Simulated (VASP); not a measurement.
# AlAs in VASP: further runs, part 2 of 2

VASP 6.6.1. Earlier steps stand in the parts before.

### Step 4. Single point, PBE+D3(BJ) (layers slid over each other)

INCAR

```
SYSTEM = AlAs
ALGO     = Normal         ! electronic algorithm
DIPOL    = 0.5 0.5 0.372
EDIFF    = 1E-6           ! SCF threshold, eV
ENCUT    = 400            ! plane-wave cutoff, eV
GGA      = PE             ! functional
GGA_COMPAT= .FALSE.      
IDIPOL   = 3            
ISIF     = 2              ! what is computed and relaxed
ISMEAR   = 0              ! smearing method
IVDW     = 12             ! dispersion correction
LASPH    = .TRUE.         ! aspherical terms in the spheres
LCHARG   = .FALSE.        ! write CHGCAR
LDIPOL   = .TRUE.       
LREAL    = .FALSE.        ! projectors in reciprocal space
LWAVE    = .FALSE.        ! write WAVECAR
NBANDS   = 16             ! bands
NELM     = 120            ! most SCF steps
NELMDL   = -8           
PREC     = Accurate       ! precision mode
SIGMA    = 0.05           ! smearing width, eV
```

KPOINTS

```
k-points
0
G
  9 9 1
  0 0 0
```

POSCAR

```
AlAs
1.0
    4.0381638309      0.0000000000      0.0000000000
   -2.0190819154      3.4971524622      0.0000000000
    0.0000000000      0.0000000000     18.4172773539
Al As
2 2
Direct
    0.3333333333      0.6666666667      0.2692384212
    0.1111111111      0.8888888889      0.4999260845
    0.6666666667      0.3333333333      0.2443357894
    0.4444444444      0.5555555556      0.4750234526
```

Potentials or basis: VASP PAW PBE potentials, release 64 (Al, As).

Run with:

```bash
> cat potpaw_PBE.64/Al/POTCAR potpaw_PBE.64/As/POTCAR > POTCAR
> mpirun -np 1 vasp_std > vasp.out
```

OUTCAR:

```text
SYSTEM = AlAs
   EDIFF = 1E-6
   ENCUT = 400
   GGA = PE
   ISIF = 2
   ISMEAR = 0
   IVDW = 12
   LASPH = .TRUE.
   LREAL = .FALSE.
   NELM = 120
   NELMDL = -8
   PREC = Accurate
 IVDW          = 12

 ion  position               nearest neighbor table
   1  0.333  0.667  0.269-   3 2.38   3 2.38   3 2.38
   2  0.111  0.889  0.500-   4 2.38   4 2.38   4 2.38
   3  0.667  0.333  0.244-   1 2.38   1 2.38   1 2.38
   4  0.444  0.556  0.475-   2 2.38   2 2.38   2 2.38

  LATTYP: Found a hexagonal cell.
 ALAT       =     4.0381638309
 C/A-ratio  =     4.5608048918

  Lattice vectors:

 A1 = (   4.0381638309,   0.0000000000,   0.0000000000)
 A2 = (  -2.0190819154,   3.4971524622,   0.0000000000)
 A3 = (   0.0000000000,   0.0000000000,  18.4172773539)

Analysis of symmetry for initial positions (statically):
=====================================================================
 Subroutine PRICEL returns:
 Original cell was already a primitive cell.

 Routine SETGRP: Setting up the symmetry group for a
 hexagonal supercell.

 Subroutine GETGRP returns: Found  2 space group operations
 (whereof  2 operations were pure point group operations)
 out of a pool of 24 trial point group operations.

The static configuration has the point symmetry C_1h.

Analysis of symmetry for dynamics (positions and initial velocities):
=====================================================================
 Subroutine PRICEL returns:
 Original cell was already a primitive cell.

 Routine SETGRP: Setting up the symmetry group for a
 hexagonal supercell.

 Subroutine GETGRP returns: Found  2 space group operations
 (whereof  2 operations were pure point group operations)
 out of a pool of 24 trial point group operations.

The dynamic configuration has the point symmetry C_1h.

 Subroutine INISYM returns: Found  2 space group operations
 (whereof  2 operations are pure point group operations),
 and found     1 'primitive' translations

----------------------------------------------------------------------------------------

                                     Primitive cell

  volume of cell :     260.0902

  direct lattice vectors                    reciprocal lattice vectors
     4.038163831  0.000000000  0.000000000     0.247637303  0.142973464  0.000000000
    -2.019081915  3.497152462  0.000000000     0.000000000  0.285946927  0.000000000
     0.000000000  0.000000000 18.417277354     0.000000000  0.000000000  0.054296842

  length of vectors
     4.038163831  4.038163831 18.417277354     0.285946927  0.285946927  0.054296842

  position of ions in fractional coordinates (direct lattice)
     0.333333333  0.666666667  0.269238421
     0.111111111  0.888888889  0.499926084
     0.666666667  0.333333333  0.244335789
     0.444444444  0.555555556  0.475023453

  ion indices of the primitive-cell ions
   primitive index   ion index
                 1           1
                 2           2
                 3           3
                 4           4

----------------------------------------------------------------------------------------

 KPOINTS: k-points
[... 28 lines left out ...]
  0.222222 -0.000000  0.000000      4.000000
 -0.222222  0.222222  0.000000      2.000000
  0.333333  0.000000  0.000000      4.000000
[... 16 lines left out ...]
 -0.222222 -0.444444  0.000000      4.000000
  0.444444  0.333333  0.000000      4.000000
   k-points           NKPTS =     25   k-points in BZ     NKDIM =     25   number of bands    NBANDS=     16
   number of dos      NEDOS =    301   number of ions     NIONS =      4
   total plane-waves  NPLWV =  94080
   dimension x,y,z NGX =    28 NGY =   28 NGZ =  120
   dimension x,y,z NGXF=    56 NGYF=   56 NGZF=  240
   ions per type =               2   2
   NGX,Y,Z   is equivalent  to a cutoff of  11.53, 11.53, 10.83 a.u.
   NGXF,Y,Z  is equivalent  to a cutoff of  23.05, 23.05, 21.66 a.u.
 SYSTEM =  AlAs
   PREC   = accura    normal or accurate (medium, high low for compatibility)
   ISTART =      0    job   : 0-new  1-cont  2-samecut
   ICHARG =      2    charge: 1-file 2-atom 10-const
   ISPIN  =      1    spin polarized calculation?
   LNONCOLLINEAR =      F non collinear calculations
   LSORBIT =      F    spin-orbit coupling
   LASPH  =      T    aspherical Exc in radial PAW
   ENCUT  =  400.0 eV  29.40 Ry    5.42 a.u.   6.59  6.59 30.03*2*pi/ulx,y,z
   NELM   =    120;   NELMIN=  2; NELMDL= -8     # of ELM steps
   EDIFF  = 0.1E-05   stopping-criterion for ELM
   LREAL  =      F    real-space projection
   EDIFFG = 0.1E-04   stopping-criterion for IOM
   NSW    =      0    number of steps for IOM
   IBRION =     -1    ionic relax: 0-MD 1-quasi-New 2-CG
   NFREE  =      0    steps in history (QN), initial steepest desc. (CG)
   ISIF   =      2    stress and relaxation
   ISYM   =      2    0-nonsym 1-usesym 2-fastsym
   POTIM  = 0.5000    time-step for ionic-motion
   TEBEG  =    0.0;   TEEND  =   0.0 temperature during run
   PSTRESS=    0.0 pullay stress
   NELECT =      16.0000    total number of electrons
   NUPDOWN=      -1.0000    fix difference up-down
   EMIN   =  10.00;   EMAX   =-10.00  energy-range for DOS
   EFERMI =   0.00;   METHOD = LEGACY
   ISMEAR =     0;   SIGMA  =   0.05  broadening in eV -4-tet -1-fermi 0-gaus
   EFERMI_NEDOS =   21; number of points for ismear=-14 and -15
   IALGO  =     38    algorithm
   IMIX   =      4    mixing-type and parameters
     AMIX     =   0.40;   BMIX     =  1.00
     AMIX_MAG =   1.60;   BMIX_MAG =  1.00
  volume/ion in A,a.u.               =      65.02       438.79
  Fermi-wavevector in a.u.,A,eV,Ry     =   0.646259  1.221253  5.682489  0.417651
  Thomas-Fermi vector in A             =   1.714184
   LORBIT       =      0    0 simple, 1 ext, 2 COOP (PROOUT), +10 PAW based schemes
   GGA     = PE    functional components
   LHFCALC =     F    Hartree Fock is set to
   AEXX    =    0.0000 exact exchange contribution
   IVDW    =    12    specifies the selected vdW correction
   LEPSILON=     F    determine dielectric tensor
   LRPA    =     F    only Hartree local field effects (RPA)
 non-spin polarized calculation
 Gauss-broadening in eV      SIGMA  =   0.05
  energy-cutoff  :      400.00
  volume of cell :      260.09
 maximum number of plane-waves:      4789
   NGX = 13   NGY = 13   NGZ = 61

 number of electron      16.0000000 magnetization

 dipolmoment           0.000000      0.000000     -0.141018 electrons x Angstroem

 Free energy of the ion-electron system (eV)
  ---------------------------------------------------
  ext. energy  EPLUGINS =         0.00000000
  ---------------------------------------------------
  free energy    TOTEN  =       -16.81442951 eV

  energy without entropy =      -16.81442951  energy(sigma->0) =      -16.81442951

 E-fermi :  -1.3569     XC(G=0):  -4.0921

 val. band max:       -1.5818464162   @ k =   0.3333   0.3333   0.0000
 cond. band min:      -0.7403566200   @ k =   0.0000   0.0000   0.0000
 fundamental gap:      0.8414897961
 Fermi energy:        -1.3569047038

 k-point     1 :       0.0000    0.0000    0.0000
  band No.  band energies     occupation
      1     -13.4765      2.00000
      2     -12.4535      2.00000
      3      -4.8960      2.00000
      4      -3.4476      2.00000
      5      -3.1238      2.00000
      6      -3.1210      2.00000
[... 433 lines left out ...]
      3      -7.4839      2.00000
      4      -6.4864      2.00000
      5      -5.4205      2.00000
      6      -4.4152      2.00000
[... 8 lines left out ...]
     15       4.2169      0.00000
     16       4.8359      0.00000

 [... further k-points ...]

------------------------ aborting loop because EDIFF is reached ----------------------------------------

 vacuum level on the upper side and lower side of the slab       (xc-potential included)        -0.893         0.852

 Edisp (eV)   -0.70785

 E8    (eV) :    -0.3174

  FORCE on cell =-STRESS in cart. coord.  units (eV):
  Direction    XX          YY          ZZ          XY          YZ          ZX
  --------------------------------------------------------------------------------------
  -------------------------------------------------------------------------------------
  Total       0.13209     0.09758    -0.77591    -0.02989     0.15109    -0.26169
  in kB       0.81371     0.60107    -4.77967    -0.18415     0.93070    -1.61201
  external pressure =       -1.12 kB  Pullay stress =        0.00 kB

 VOLUME and BASIS-vectors are now :
 -----------------------------------------------------------------------------
  energy-cutoff  :      400.00
  volume of cell :      260.09
      direct lattice vectors                 reciprocal lattice vectors
     4.038163831  0.000000000  0.000000000     0.247637303  0.142973464  0.000000000
    -2.019081915  3.497152462  0.000000000     0.000000000  0.285946927  0.000000000
     0.000000000  0.000000000 18.417277354     0.000000000  0.000000000  0.054296842

 POSITION                                       TOTAL-FORCE (eV/Angst)
 -----------------------------------------------------------------------------------
     -0.00000      2.33143      4.95864         0.012156     -0.007018      0.194104
     -1.34605      3.10858      9.20728         0.030747     -0.017752     -0.037203
      2.01908      1.16572      4.50000         0.054005     -0.031180      0.001613
      0.67303      1.94286      8.74864        -0.096908      0.055950     -0.158514
 -----------------------------------------------------------------------------------
    total drift:                               -0.000005      0.000003     -0.000097

  FREE ENERGIE OF THE ION-ELECTRON SYSTEM (eV)
  ---------------------------------------------------
  free  energy   TOTEN  =       -17.5222764987 eV

  energy  without entropy=      -17.5222764987  energy(sigma->0) =      -17.52227650

 vacuum level on the upper side and lower side of the slab         2.182         4.008
```

It took 84 s on 1 thread of Intel Xeon 8481C, shared host; peak memory 0.32 GiB.

What came out:

```yaml
Free_energy: -17.5223 eV
Largest_force: 0.195 eV/Å
Band_gap_on_the_k_mesh: 0.84 eV (least direct gap 1.08 eV)
Dispersion_energy_per_atom: -0.177 eV
```

Forces in eV/Å, atoms in the order of the input:
```
Al   0.012 -0.007  0.194
Al   0.031 -0.018 -0.037
As   0.054 -0.031  0.002
As  -0.097  0.056 -0.159
```

Levels at points of the mesh, in eV from the valence-band top:
| k point | band 6 | band 7 | band 8 | band 9 | band 10 | band 11 |
| --- | --- | --- | --- | --- | --- | --- |
| (0.00, 0.00, 0.00) | -1.54 | -0.53 | -0.53 | 0.84 | 1.88 | 2.78 |

Caveat: the cell differs from its parent crystal (layers slid over each other).

### Step 5. Summary

```tsv
cell	gap on the mesh (eV)	largest force (eV/Å)
as given, atomic positions A	1.05	0.10
as given, atomic positions B	0.96	0.05
as given, atomic positions C	0.84	0.19
```

Alike in all rows: task single point; level PBE+D3(BJ); potentials or basis VASP PAW PBE potentials, release 64 (Al, As); no spin polarisation; k mesh 9 × 9 × 1; cutoff (eV) 400; smearing gaussian 0.05 eV.

Absolute energies hang on the potentials; compare differences alone.
